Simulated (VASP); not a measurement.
# Si3N4: single point with PBE

The system is Si3N4.

```
Si N
1.0
     7.66339    0.00000    0.00000
    -3.83169    6.63669    0.00000
     0.00000    0.00000    2.92614
Si N
6 8
Direct
  0.23227 0.82597 0.74950
  0.40589 0.23171 0.25270
  0.82539 0.59321 0.25220
  0.17461 0.40679 0.74780
  0.59411 0.76829 0.74730
  0.76773 0.17403 0.25050
  0.33393 0.66722 0.74289
  0.66607 0.33278 0.25711
  0.96957 0.66907 0.75236
  0.29949 0.97030 0.25027
  0.67037 0.70006 0.24766
  0.32963 0.29994 0.75234
  0.03043 0.33093 0.24764
  0.70051 0.02970 0.74973
```

```
Program             : VASP 6.6.1
Task                : single point
Functional          : PBE
Potentials or basis : VASP PAW PBE potentials, release 64 (Si, N)
Cutoff              : 600 eV
k mesh              : 1 × 1 × 2
Occupations         : fermi-dirac, width 0.01 eV
Spin                : no spin polarisation
```

```yaml
Pressure: -0.1 GPa
Largest_force: 0.580 eV/Å
Band_gap_on_the_k_mesh: 4.36 eV
```

Forces on the atoms (eV/Å):
```
Si  -0.169  0.191  0.039
Si  -0.335  0.172 -0.025
Si   0.251  0.207 -0.010
Si  -0.251 -0.207  0.010
Si   0.335 -0.172  0.025
Si   0.169 -0.191 -0.039
N   -0.032 -0.003  0.102
N    0.032  0.003 -0.102
N   -0.375 -0.104 -0.047
N   -0.034 -0.578 -0.038
N   -0.430  0.314  0.031
N    0.430 -0.314 -0.031
N    0.375  0.104  0.047
N    0.034  0.578  0.038
```

Stress tensor (GPa, compression positive):
```
-4.89 -0.16 -0.11
-0.16 -4.45 -0.11
-0.11 -0.11  8.94
```

Levels at points of the mesh, in eV from the valence-band top:
| k point | band 30 | band 31 | band 32 | band 33 | band 34 | band 35 |
| --- | --- | --- | --- | --- | --- | --- |
| (0.00, 0.00, 0.00) | -0.27 | -0.22 | 0.00 | 4.36 | 4.72 | 4.89 |
| (0.00, 0.00, 0.50) | -1.41 | -1.16 | -1.15 | 4.74 | 4.75 | 4.76 |

It took 31 s on 1 thread of Intel Xeon 8481C (shared host), peak memory 0.29 GiB.

Caveat: the k points lie up to 1.07 Å⁻¹ apart. A k mesh can miss the band edges.
